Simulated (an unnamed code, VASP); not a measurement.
# One calculation of Ga24BN24Cl3, two programs

```
CELL_PARAMETERS angstrom
9.56700 0.00000 0.00000
0.00000 10.37000 0.00000
0.00000 0.00000 19.18234
ATOMIC_POSITIONS crystal
Ga 0.16667 0.00000 0.13033
Ga 0.00000 0.25000 0.17832
Ga 0.00285 0.00328 0.28168
Ga 0.16789 0.26831 0.31039
Ga 0.16667 0.50000 0.13033
Ga 0.00000 0.75000 0.17832
Ga 0.00016 0.50336 0.28167
Ga 0.16932 0.76503 0.31269
Ga 0.50000 0.00000 0.13033
Ga 0.33333 0.25000 0.17832
Ga 0.33012 0.00410 0.27847
Ga 0.49798 0.26655 0.31486
Ga 0.50000 0.50000 0.13033
Ga 0.33333 0.75000 0.17832
Ga 0.33383 0.50680 0.28074
Ga 0.49668 0.74788 0.33061
Ga 0.83333 0.00000 0.13033
Ga 0.66667 0.25000 0.17832
Ga 0.67535 0.00380 0.27593
Ga 0.83238 0.26774 0.31125
Ga 0.83333 0.50000 0.13033
Ga 0.66667 0.75000 0.17832
Ga 0.66623 0.50548 0.28127
Ga 0.83255 0.76532 0.31186
N 0.16667 0.18850 0.13033
N 0.00000 0.43850 0.17832
N 0.00003 0.18902 0.28115
N 0.16783 0.44281 0.32124
N 0.16667 0.68850 0.13033
N 0.00000 0.93850 0.17832
N 0.00068 0.68930 0.28146
N 0.16934 0.94114 0.32262
N 0.50000 0.18850 0.13033
N 0.33333 0.43850 0.17832
N 0.33356 0.18859 0.27789
N 0.49973 0.44214 0.31966
N 0.50000 0.68850 0.13033
N 0.33333 0.93850 0.17832
N 0.33617 0.69414 0.27747
N 0.50172 0.94409 0.33098
N 0.83333 0.18850 0.13033
N 0.66667 0.43850 0.17832
N 0.66500 0.18786 0.28079
N 0.83272 0.44246 0.32165
N 0.83333 0.68850 0.13033
N 0.66667 0.93850 0.17832
N 0.66242 0.69304 0.28209
N 0.83509 0.94112 0.32028
B 0.52945 0.99377 0.39820
Cl 0.43391 0.68804 0.43662
Cl 0.64934 0.93211 0.45906
Cl 0.45376 0.14564 0.43104
```

Alike in both runs: task single point; functional PBE; dispersion D3(BJ); k mesh 1 × 1 × 1; occupations gaussian, width 0.4 eV; no spin polarisation.

```csv
,VASP,unnamed code
version,VASP 6.6.1,unnamed code
potentials or method,"VASP PAW PBE potentials, release 64 (Ga_d, N, B, Cl)","scalar-relativistic, plane waves, PAW"
plane-wave cutoff (eV),520,420
valence electrons in the cell,456,456
```

VASP gave:

- rms of the force components (eV/Å): 0.607

**Question.** Which values does the unnamed code return?

**Answer.** rms of the force components (eV/Å): 0.608.

How long it took:

- unnamed code: 3.6 s of wall time on 1 NVIDIA H100 GPU, with 4 threads of an AMD EPYC 7R13 (Zen 3).

Each time is that of a single run on a shared host, so it is rough. A run may also have computed things that aren't shown. The unnamed code was a development build.
